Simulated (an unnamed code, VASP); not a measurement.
One calculation of CaV3P, two programs

```xyz
5
Lattice="4.3046 0.0000 0.0000 0.0000 4.3046 0.0000 0.0000 0.0000 4.3046" Properties=species:S:1:pos:R:3 pbc="T T T"
Ca    0.0000    0.0000    0.0000
V     0.0000    2.1523    2.1523
V     2.1523    0.0000    2.1523
V     2.1523    2.1523    0.0000
P     2.1523    2.1523    2.1523
```

Alike in both runs: task relaxation of cell and atoms; functional PBE; k mesh 4 × 4 × 4; occupations gaussian, width 0.1 eV; collinear spin.

```csv
,VASP,unnamed code
version,VASP 6.6.1,unnamed code
potentials or method,"VASP PAW PBE potentials, release 64 (Ca_sv, V_sv, P), cutoff 600 eV","scalar-relativistic, plane waves, PAW"
valence electrons in the cell,54,54
```

|  | VASP | unnamed code | unnamed code less VASP |
| --- | --- | --- | --- |
| gap on the k mesh at the Fermi level, each at its own relaxed structure (eV) | none | none | - |
| net moment per atom (μB) | 0.59 | 0.57 | -0.020 |
| size of the moment on the site where the two differ most (μB) | 0.85 | 0.71 | -0.139 |
| relaxed volume (Å³/atom) | 18.53 | 18.44 | -0.089 |
| relaxed length of the cell vector where the two differ most in proportion (Å) | 4.525 | 4.518 | -0.0072 |

Site moments also hang on the region over which each program counts them. A gap of «none» marks a metal or a gap that the smearing closes.

The k mesh is coarse, so the values compare programs but aren't converged. Noted on VASP's run: the volume moved by over 15 %.

How long it took:

|  | VASP | unnamed code |
| --- | --- | --- |
| wall time | not given | 7.2 s |
| run on | 1 core | 1 thread |
| processor | Intel Xeon 8259CL | AMD EPYC 9R45 (Zen 5) |
| launch command | `mpirun -np 1 vasp_std > vasp.out` | `dft run input.yaml --threads 1 --pin off --max-ram 2560MiB --backend cpu --events-out ev --progress --plain --runs-dir out` |

Each time is that of a single run on a shared host, so it is rough. The unnamed code's time covers its whole relaxation, of 5 steps. The unnamed code was a development build.
